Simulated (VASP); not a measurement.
# TaCd3 (Pm-3m) in VASP: notebook

The runs below take TaCd3 through single point, relaxation of cell and atoms, with PBE.

All numbers are computed with VASP 6.6.1; they aren't measurements. Logs are shortened: lines on timing, memory, paths and dates and some standing lists are left out, and cuts for length are marked.

### 1 The cell of the first run

Symmetry: Pm-3m, No. 221, cubic system. Conventional cell: a = 4.298 Å, b = 4.298 Å, c = 4.298 Å, α = 90.00°, β = 90.00°, γ = 90.00°. Ta (site symmetry m-3m) has 12 Cd at 3.04 Å within 4.0 Å. Within 4.0 Å of Cd (site symmetry 4/mmm) lie 4 Ta at 3.04 Å and 8 Cd at 3.04 Å.

The cell was generated, and may not be a known phase.

### 2 Single point, PBE

The input, INCAR:

```
  ALGO = Normal
  EDIFF = 1E-6
  ENCUT = 500
  GGA = PE
  GGA_COMPAT = F
  ISIF = 2
  ISMEAR = 0
  LASPH = T
  LCHARG = F
  LREAL = F
  LWAVE = F
  NBANDS = 32
  NELM = 120
  PREC = Accurate
  SIGMA = 0.1
```

The input, KPOINTS:

```
k-points
0
Gamma
  4 4 4
```

The input, POSCAR:

```
TaCd3
1.0
    4.2981067716      0.0000000000      0.0000000000
    0.0000000000      4.2981067716      0.0000000000
    0.0000000000      0.0000000000      4.2981067716
Ta Cd
1 3
Direct
    0.0000000000      0.0000000000      0.0000000000
    0.0000000000      0.5000000000      0.5000000000
    0.5000000000      0.0000000000      0.5000000000
    0.5000000000      0.5000000000      0.0000000000
```

Potentials or basis: VASP PAW PBE potentials, release 64 (Ta_pv, Cd).

The run is started by

```
cat potpaw_PBE.64/Ta_pv/POTCAR potpaw_PBE.64/Cd/POTCAR > POTCAR
mpirun -np 1 vasp_std > vasp.out
```

OUTCAR:

```text
EDIFF = 1E-6
   ENCUT = 500
   GGA = PE
   ISIF = 2
   ISMEAR = 0
   LASPH = T
   LREAL = F
   NELM = 120
   PREC = Accurate

 ion  position               nearest neighbor table
   1  0.000  0.000  0.000-   2 3.04   3 3.04   4 3.04   2 3.04   3 3.04   2 3.04   4 3.04   2 3.04
                             3 3.04   4 3.04   3 3.04   4 3.04
   2  0.000  0.500  0.500-   1 3.04   3 3.04   4 3.04   1 3.04   4 3.04   1 3.04   3 3.04   1 3.04
                             3 3.04   4 3.04   4 3.04   3 3.04
   3  0.500  0.000  0.500-   1 3.04   2 3.04   4 3.04   1 3.04   4 3.04   2 3.04   4 3.04   4 3.04
                             1 3.04   2 3.04   1 3.04   2 3.04
   4  0.500  0.500  0.000-   1 3.04   2 3.04   3 3.04   2 3.04   3 3.04   1 3.04   3 3.04   3 3.04
                             1 3.04   2 3.04   2 3.04   1 3.04

  LATTYP: Found a simple cubic cell.
 ALAT       =     4.2981067716

  Lattice vectors:

 A1 = (   4.2981067716,   0.0000000000,   0.0000000000)
 A2 = (   0.0000000000,   4.2981067716,   0.0000000000)
 A3 = (   0.0000000000,   0.0000000000,   4.2981067716)

Analysis of symmetry for initial positions (statically):
=====================================================================
 Subroutine PRICEL returns:
 Original cell was already a primitive cell.

 Routine SETGRP: Setting up the symmetry group for a
 simple cubic supercell.

 Subroutine GETGRP returns: Found 48 space group operations
 (whereof 48 operations were pure point group operations)
 out of a pool of 48 trial point group operations.

The static configuration has the point symmetry O_h .

Analysis of symmetry for dynamics (positions and initial velocities):
=====================================================================
 Subroutine PRICEL returns:
 Original cell was already a primitive cell.

 Routine SETGRP: Setting up the symmetry group for a
 simple cubic supercell.

 Subroutine GETGRP returns: Found 48 space group operations
 (whereof 48 operations were pure point group operations)
 out of a pool of 48 trial point group operations.

The dynamic configuration has the point symmetry O_h .

 Subroutine INISYM returns: Found 48 space group operations
 (whereof 48 operations are pure point group operations),
 and found     1 'primitive' translations

----------------------------------------------------------------------------------------

                                     Primitive cell

  volume of cell :      79.4020

  direct lattice vectors                    reciprocal lattice vectors
     4.298106772  0.000000000  0.000000000     0.232660577  0.000000000  0.000000000
     0.000000000  4.298106772  0.000000000     0.000000000  0.232660577  0.000000000
     0.000000000  0.000000000  4.298106772     0.000000000  0.000000000  0.232660577

  length of vectors
     4.298106772  4.298106772  4.298106772     0.232660577  0.232660577  0.232660577

  position of ions in fractional coordinates (direct lattice)
     0.000000000  0.000000000  0.000000000
     0.000000000  0.500000000  0.500000000
     0.500000000  0.000000000  0.500000000
     0.500000000  0.500000000  0.000000000

  ion indices of the primitive-cell ions
   primitive index   ion index
                 1           1
                 2           2
                 3           3
                 4           4

----------------------------------------------------------------------------------------

 KPOINTS: k-points

Automatic generation of k-mesh.
 Grid dimensions read from file:
 generate k-points for:    4    4    4

 Generating k-lattice:

  Cartesian coordinates                     Fractional coordinates (reciprocal lattice)
     0.058165144  0.000000000  0.000000000     0.250000000  0.000000000  0.000000000
     0.000000000  0.058165144  0.000000000     0.000000000  0.250000000  0.000000000
     0.000000000  0.000000000  0.058165144     0.000000000  0.000000000  0.250000000

  Length of vectors
     0.058165144  0.058165144  0.058165144

  Shift w.r.t. Gamma in fractional coordinates (k-lattice)
     0.000000000  0.000000000  0.000000000

 Subroutine IBZKPT returns following result:
 ===========================================

 Found     10 irreducible k-points:

 Following reciprocal coordinates:
            Coordinates               Weight
  0.000000  0.000000  0.000000      1.000000
  0.250000  0.000000  0.000000      6.000000
  0.500000  0.000000  0.000000      3.000000
  0.250000  0.250000  0.000000     12.000000
  0.500000  0.250000  0.000000     12.000000
  0.500000  0.500000  0.000000      3.000000
  0.250000  0.250000  0.250000      8.000000
  0.500000  0.250000  0.250000     12.000000
  0.500000  0.500000  0.250000      6.000000
  0.500000  0.500000  0.500000      1.000000
   k-points           NKPTS =     10   k-points in BZ     NKDIM =     10   number of bands    NBANDS=     32
   number of dos      NEDOS =    301   number of ions     NIONS =      4
   total plane-waves  NPLWV =  32768
   dimension x,y,z NGX =    32 NGY =   32 NGZ =   32
   dimension x,y,z NGXF=    64 NGYF=   64 NGZF=   64
   ions per type =               1   3
   NGX,Y,Z   is equivalent  to a cutoff of  12.38, 12.38, 12.38 a.u.
   NGXF,Y,Z  is equivalent  to a cutoff of  24.75, 24.75, 24.75 a.u.
 SYSTEM =  unknown system
   PREC   = accura    normal or accurate (medium, high low for compatibility)
   ISTART =      0    job   : 0-new  1-cont  2-samecut
   ICHARG =      2    charge: 1-file 2-atom 10-const
   ISPIN  =      1    spin polarized calculation?
   LNONCOLLINEAR =      F non collinear calculations
   LSORBIT =      F    spin-orbit coupling
   LASPH  =      T    aspherical Exc in radial PAW
   ENCUT  =  500.0 eV  36.75 Ry    6.06 a.u.   7.84  7.84  7.84*2*pi/ulx,y,z
   NELM   =    120;   NELMIN=  2; NELMDL= -5     # of ELM steps
   EDIFF  = 0.1E-05   stopping-criterion for ELM
   LREAL  =      F    real-space projection
[... 7 lines left out ...]
   TEBEG  =    0.0;   TEEND  =   0.0 temperature during run
   PSTRESS=    0.0 pullay stress
   NELECT =      47.0000    total number of electrons
   NUPDOWN=      -1.0000    fix difference up-down
   EMIN   =  10.00;   EMAX   =-10.00  energy-range for DOS
   EFERMI =   0.00;   METHOD = LEGACY
   ISMEAR =     0;   SIGMA  =   0.10  broadening in eV -4-tet -1-fermi 0-gaus
   EFERMI_NEDOS =   21; number of points for ismear=-14 and -15
   IALGO  =     38    algorithm
   IMIX   =      4    mixing-type and parameters
     AMIX     =   0.40;   BMIX     =  1.00
     AMIX_MAG =   1.60;   BMIX_MAG =  1.00
  volume/ion in A,a.u.               =      19.85       133.96
  Fermi-wavevector in a.u.,A,eV,Ry     =   1.374560  2.597541 25.707040  1.889414
  Thomas-Fermi vector in A             =   2.499975
   LORBIT       =      0    0 simple, 1 ext, 2 COOP (PROOUT), +10 PAW based schemes
   GGA     = PE    functional components
   LHFCALC =     F    Hartree Fock is set to
   AEXX    =    0.0000 exact exchange contribution
   IVDW    =     0    specifies the selected vdW correction
   LEPSILON=     F    determine dielectric tensor
   LRPA    =     F    only Hartree local field effects (RPA)
 non-spin polarized calculation
 Gauss-broadening in eV      SIGMA  =   0.10
  energy-cutoff  :      500.00
  volume of cell :       79.40
 maximum number of plane-waves:      2040
 NGX is ok and might be reduce to    32

 number of electron      46.9999975 magnetization

 Free energy of the ion-electron system (eV)
  ---------------------------------------------------
  ext. energy  EPLUGINS =         0.00000000
  ---------------------------------------------------
  free energy    TOTEN  =       -12.86412409 eV

  energy without entropy =      -12.86283492  energy(sigma->0) =      -12.86347951

 E-fermi :   3.7149     XC(G=0): -11.6769

 val. band max:        3.5913075443   @ k =   0.0000   0.0000   0.0000
 cond. band min:       3.8797676673   @ k =   0.5000   0.2500   0.0000
 fundamental gap:      0.2884601230
 Fermi energy:         3.7149455609

 k-point     1 :       0.0000    0.0000    0.0000
  band No.  band energies     occupation
      1     -31.2329      2.00000
      2     -31.2329      2.00000
      3     -31.2329      2.00000
      4      -6.0009      2.00000
      5      -5.7989      2.00000
      6      -5.7989      2.00000
[... 24 lines left out ...]
     31      10.9159      0.00000
     32      10.9159      0.00000

 k-point     2 :       0.2500    0.0000    0.0000
  band No.  band energies     occupation
      1     -31.2385      2.00000
      2     -31.2331      2.00000
      3     -31.2331      2.00000
      4      -5.8184      2.00000
      5      -5.7273      2.00000
      6      -5.6135      2.00000
[... 24 lines left out ...]
     31      10.6327      0.00000
     32      10.7484      0.00000

 k-point     3 :       0.5000    0.0000    0.0000
  band No.  band energies     occupation
      1     -31.2441      2.00000
      2     -31.2332      2.00000
      3     -31.2332      2.00000
      4      -5.6384      2.00000
      5      -5.5583      2.00000
      6      -5.2997      2.00000
[... 24 lines left out ...]
     31       8.9505      0.00000
     32       9.0587      0.00000

 k-point     4 :       0.2500    0.2500    0.0000
  band No.  band energies     occupation
      1     -31.2386      2.00000
      2     -31.2376      2.00000
      3     -31.2332      2.00000
      4      -5.6908      2.00000
      5      -5.6128      2.00000
      6      -5.4955      2.00000
[... 164 lines left out ...]
     31      10.5148      0.00000
     32      12.1639      0.00000

 k-point     9 :       0.5000    0.5000    0.2500
  band No.  band energies     occupation
      1     -31.2414      2.00000
      2     -31.2414      2.00000
      3     -31.2370      2.00000
      4      -5.6184      2.00000
      5      -5.5173      2.00000
      6      -5.5173      2.00000
[... 24 lines left out ...]
     31       8.4918      0.00000
     32      13.8725      0.00000

 k-point    10 :       0.5000    0.5000    0.5000
  band No.  band energies     occupation
      1     -31.2406      2.00000
      2     -31.2406      2.00000
      3     -31.2406      2.00000
      4      -5.8059      2.00000
      5      -5.6596      2.00000
      6      -5.6596      2.00000
[... 24 lines left out ...]
     31       7.9794      0.00000
     32      16.7460      0.00000

------------------------ aborting loop because EDIFF is reached ----------------------------------------

  FORCE on cell =-STRESS in cart. coord.  units (eV):
  Direction    XX          YY          ZZ          XY          YZ          ZX
  --------------------------------------------------------------------------------------
  -------------------------------------------------------------------------------------
  Total        0.0666339      0.0666339      0.0666339      0.0000000     -0.0000000     -0.0000000
  in kB        1.3445421      1.3445421      1.3445421      0.0000000     -0.0000000     -0.0000000
  external PRESSURE =       1.3445421 kB  Pullay stress =       0.0000000 kB

 VOLUME and BASIS-vectors are now :
 -----------------------------------------------------------------------------
  energy-cutoff  :      500.00
  volume of cell :       79.40
      direct lattice vectors                 reciprocal lattice vectors
     4.298106772  0.000000000  0.000000000     0.232660577  0.000000000  0.000000000
     0.000000000  4.298106772  0.000000000     0.000000000  0.232660577  0.000000000
     0.000000000  0.000000000  4.298106772     0.000000000  0.000000000  0.232660577

 POSITION                                       TOTAL-FORCE (eV/Angst)
 -----------------------------------------------------------------------------------
      0.00000      0.00000      0.00000         0.000000      0.000000      0.000000
      0.00000      2.14905      2.14905         0.000000      0.000000      0.000000
      2.14905      0.00000      2.14905         0.000000      0.000000      0.000000
      2.14905      2.14905      0.00000         0.000000      0.000000      0.000000
 -----------------------------------------------------------------------------------
    total drift:                                0.000000     -0.000000     -0.000000

  FREE ENERGIE OF THE ION-ELECTRON SYSTEM (eV)
  ---------------------------------------------------
  free  energy   TOTEN  =       -12.8641240944 eV

  energy  without entropy=      -12.8628349187  energy(sigma->0) =      -12.86347951
```

Run time: 18 s. Hardware: 1 thread of Intel Xeon 8481C, shared host; peak memory 0.18 GiB.

What came out:

```yaml
Free_energy: -12.8641 eV
Pressure: 0.1 GPa
Band_gap_on_the_k_mesh: zero (an odd number of electrons rules out a gap without spin polarisation)
```

Caveat: the k points lie up to 0.37 Å⁻¹ apart, too coarse for converged energies and pressures of a metal; spin-orbit coupling is left out, which moves the levels of the heavy elements.

### 3 Relaxation of cell and atoms, PBE

This run uses another cell than the first one, of 22.78 Å³/atom.

The input, INCAR:

```
SYSTEM = TaCd3
PREC = Accurate
ENCUT = 500
EDIFF = 1E-7
ISMEAR = 0
SIGMA = 0.1
LREAL = .FALSE.
LASPH = .TRUE.
NELM = 120
ALGO = Normal
ISIF = 3
LWAVE = .FALSE.
LCHARG = .FALSE.
GGA = PE
IBRION = 2
NSW = 90
EDIFFG = -0.04
GGA_COMPAT = .FALSE.
NELMIN = 4
```

The input, KPOINTS:

```
regular mesh
0
G
  4 4 4
  0 0 0
```

The input, POSCAR:

```
TaCd3
1.0
    4.4999633600      0.0000000000      0.0000000000
    0.0000000000      4.4999633600      0.0000000000
    0.0000000000      0.0000000000      4.4999633600
Ta Cd
1 3
Direct
    0.0000000000      0.0000000000      0.0000000000
    0.0000000000      0.5000000000      0.5000000000
    0.5000000000      0.0000000000      0.5000000000
    0.5000000000      0.5000000000      0.0000000000
```

Potentials or basis: VASP PAW PBE potentials, release 64 (Ta_pv, Cd).

The run is started by

```
cat potpaw_PBE.64/Ta_pv/POTCAR potpaw_PBE.64/Cd/POTCAR > POTCAR
mpirun -np 1 vasp_std > vasp.out
```

OUTCAR:

```text
SYSTEM = TaCd3
   PREC = Accurate
   ENCUT = 500
   EDIFF = 1E-7
   ISMEAR = 0
   LREAL = .FALSE.
   LASPH = .TRUE.
   NELM = 120
   ISIF = 3
   GGA = PE
   IBRION = 2
   NSW = 90
   EDIFFG = -0.04
   NELMIN = 4

 ion  position               nearest neighbor table
   1  0.000  0.000  0.000-   2 3.18   3 3.18   4 3.18   2 3.18   3 3.18   2 3.18   4 3.18   2 3.18
                             3 3.18   4 3.18   3 3.18   4 3.18
   2  0.000  0.500  0.500-   1 3.18   3 3.18   4 3.18   1 3.18   4 3.18   1 3.18   3 3.18   1 3.18
                             3 3.18   4 3.18   4 3.18   3 3.18
   3  0.500  0.000  0.500-   1 3.18   2 3.18   4 3.18   1 3.18   4 3.18   2 3.18   4 3.18   4 3.18
                             1 3.18   2 3.18   1 3.18   2 3.18
   4  0.500  0.500  0.000-   1 3.18   2 3.18   3 3.18   2 3.18   3 3.18   1 3.18   3 3.18   3 3.18
                             1 3.18   2 3.18   2 3.18   1 3.18

[... 181 lines left out ...]
  -------------------------------------------------------------------------------------
  Total       -5.5001227     -5.5001227     -5.5001227      0.0000000      0.0000000      0.0000000
  in kB      -96.7065800    -96.7065800    -96.7065800      0.0000000      0.0000000      0.0000000
  external PRESSURE =     -96.7065800 kB  Pullay stress =       0.0000000 kB
[... 63 lines left out ...]
--------------------------------------- Ionic step        3  -------------------------------------------

 number of electron      46.9999992 magnetization

 Free energy of the ion-electron system (eV)
  ---------------------------------------------------
  ext. energy  EPLUGINS =         0.00000000
  ---------------------------------------------------
  free energy    TOTEN  =       -12.86590152 eV

  energy without entropy =      -12.86457274  energy(sigma->0) =      -12.86523713

 E-fermi :   3.7023     XC(G=0): -11.6677

 val. band max:        3.5798604293   @ k =   0.0000   0.0000   0.0000
 cond. band min:       3.8661833194   @ k =   0.5000   0.2500   0.0000
 fundamental gap:      0.2863228901
 Fermi energy:         3.7023179570

 k-point     1 :       0.0000    0.0000    0.0000
  band No.  band energies     occupation
      1     -31.2489      2.00000
      2     -31.2489      2.00000
      3     -31.2489      2.00000
      4      -6.0063      2.00000
      5      -5.8052      2.00000
      6      -5.8052      2.00000
[... 330 lines left out ...]
  FREE ENERGIE OF THE ION-ELECTRON SYSTEM (eV)
  ---------------------------------------------------
  free  energy   TOTEN  =       -12.8659015222 eV

  energy  without entropy=      -12.8645727416  energy(sigma->0) =      -12.86523713

 reached required accuracy - stopping structural energy minimisation
```

OSZICAR:

```text
N       E                     dE             d eps       ncg     rms          rms(c)
DAV:   1     0.381504022032E+03    0.38150E+03   -0.24449E+04   560   0.160E+03
DAV:   2     0.120447583604E+01   -0.38030E+03   -0.37184E+03   596   0.447E+02
DAV:   3    -0.131091035009E+02   -0.14314E+02   -0.13876E+02   676   0.907E+01
[... 33 lines left out ...]
DAV:   6    -0.128658884168E+02   -0.51230E-04   -0.99578E-04   568   0.203E-01    0.102E-01
DAV:   7    -0.128659041247E+02   -0.15708E-04   -0.53832E-05   584   0.534E-02    0.138E-02
DAV:   8    -0.128659011697E+02    0.29551E-05   -0.39660E-06   588   0.136E-02    0.836E-03
DAV:   9    -0.128659014956E+02   -0.32594E-06   -0.40778E-07   420   0.502E-03    0.861E-04
DAV:  10    -0.128659015222E+02   -0.26628E-07   -0.30015E-08   280   0.949E-04
   3 F= -.12865902E+02 E0= -.12865237E+02  d E =-.403615E+00
```

CONTCAR:

```text
TaCd3
   1.00000000000000
     4.3005700649095511    0.0000000000000000    0.0000000000000000
     0.0000000000000000    4.3005700649095511    0.0000000000000000
    -0.0000000000000000    0.0000000000000000    4.3005700649095511
  Ta              Cd
     1     3
Direct
     0.0000000000000000    0.0000000000000000    0.0000000000000000
     0.0000000000000000    0.5000000000000000    0.5000000000000000
     0.5000000000000000    0.0000000000000000    0.5000000000000000
     0.5000000000000000    0.5000000000000000    0.0000000000000000

  0.00000000E+00  0.00000000E+00  0.00000000E+00
  0.00000000E+00  0.00000000E+00  0.00000000E+00
  0.00000000E+00  0.00000000E+00  0.00000000E+00
  0.00000000E+00  0.00000000E+00  0.00000000E+00
```

Wall time 1.7 min (1 thread of Intel Xeon (Emerald Rapids), shared host); peak memory 0.22 GiB.

Results:

| Item | Value |
| --- | --- |
| Free energy | -12.8659 eV |
| Relaxed volume | 19.88 Å³/atom |
| Relaxed cell | a = 4.301 Å, b = 4.301 Å, c = 4.301 Å, α = 90.00°, β = 90.00°, γ = 90.00° |
| Space group after relaxing (to 0.1 Å) | Pm-3m (No. 221) |
| Energy gained by relaxing | 100.9 meV/atom |
| Ionic steps | 3 |
| Pressure after relaxing | -0.1 GPa |
| Band gap on the k mesh | zero (an odd number of electrons rules out a gap without spin polarisation) |

The path:
| step | energy change (eV) | largest force (eV/Å) | pressure (GPa) | volume (Å³) |
| --- | --- | --- | --- | --- |
| 1 | 0.0000 | 0.0000 | -9.67 | 91.12 |
| 2 | -0.2757 | 0.0000 | 8.28 | 74.17 |
| 3 | -0.4036 | 0.0000 | -0.07 | 79.54 |

Final structure:
```yaml
crystal:
  lattice:
    - [4.30057, 0.00000, 0.00000]
    - [0.00000, 4.30057, 0.00000]
    - [0.00000, 0.00000, 4.30057]
  atoms:
    - { symbol: Ta, position: [0.00000, 0.00000, 0.00000] }
    - { symbol: Cd, position: [0.00000, 0.50000, 0.50000] }
    - { symbol: Cd, position: [0.50000, 0.00000, 0.50000] }
    - { symbol: Cd, position: [0.50000, 0.50000, 0.00000] }
```

Caveat: spin-orbit coupling is left out, which moves the levels of the heavy elements.

The gap in the log of VASP goes by the Fermi energy; the results here count the filled bands.